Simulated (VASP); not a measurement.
A run of VASP 6.6.1:

File INCAR:

```
PREC     = Accurate       # precision mode
ENCUT    = 520            # plane-wave cutoff, eV
EDIFF    = 1E-6           # SCF threshold, eV
ISMEAR   = -1             # smearing method
SIGMA    = 0.01           # smearing width, eV
LREAL    = False          # projectors in reciprocal space
LASPH    = True           # aspherical terms in the spheres
NELM     = 120            # most SCF steps
ALGO     = Normal         # electronic algorithm
ISIF     = 2              # what is computed and relaxed
LWAVE    = False          # write WAVECAR
LCHARG   = False          # write CHGCAR
GGA      = PS             # functional
NBANDS   = 81             # bands
NELECT   = 128.0        
GGA_COMPAT= False
```

The input KPOINTS:

```
Automatic mesh
0
Gamma
  1 1 1
  0.25 0.25 0.25
```

POSCAR

```
Si11N16
1.0
    7.6639217100      0.0000000000      0.0000000000
   -3.8319608600      6.6371509000      0.0000000000
    0.0000000000      0.0000000000      5.8525451500
Si N
11 16
Direct
    0.2330415700      0.8307453400      0.3803442100
    0.3970094200      0.2349990300      0.1264281200
    0.8223447800      0.5897654800      0.1251318300
    0.1825822400      0.3975185500      0.3709267900
    0.5883890000      0.7648027900      0.3739887400
    0.7650410800      0.1771568400      0.1243821600
    0.2336553000      0.8315094000      0.8667877700
    0.8237297300      0.5874234700      0.6259581100
    0.1826253900      0.3985428800      0.8752783400
    0.5878551500      0.7635909900      0.8727756400
    0.7715443400      0.1834505100      0.6257838700
    0.3310827100      0.6646431900      0.3663332700
    0.6633787400      0.3322303900      0.1286225400
    0.9670814700      0.6757373300      0.3698381400
    0.3040141700      0.9685665500      0.1240479500
    0.6737160700      0.7052843300      0.1237950300
    0.3318213000      0.3037511500      0.3647444100
    0.0232630000      0.3372286800      0.1224407600
    0.7032954000      0.0287787500      0.3735364900
    0.3311147800      0.6651273100      0.8757360000
    0.6906677100      0.3428276500      0.6320476700
    0.9680286300      0.6782540100      0.8810496700
    0.2932414900      0.9526013400      0.6234642900
    0.6758528300      0.7079088800      0.6232175800
    0.3350215300      0.3092188100      0.8898907600
    0.0374702000      0.3239727700      0.6231027500
    0.7025439000      0.0275735700      0.8756170000
```

Potentials or basis: VASP PAW PBE potentials, release 64 (Si, N).

The run is started by

```console
$ cat potpaw_PBE.64/Si/POTCAR potpaw_PBE.64/N/POTCAR > POTCAR
$ mpirun -np 1 vasp_std > vasp.out
```

Hardware: 1 thread of AMD EPYC 7R43 64-Core Processor (Zen 3) (shared host).

Problem. Estimate the wall time of this run.

Solution. Run time: 7 min on 1 thread of AMD EPYC 7R43 64-Core Processor (Zen 3), with other jobs on the host, peak memory 0.4 GiB. Counts: scf iterations 17, k points 6.
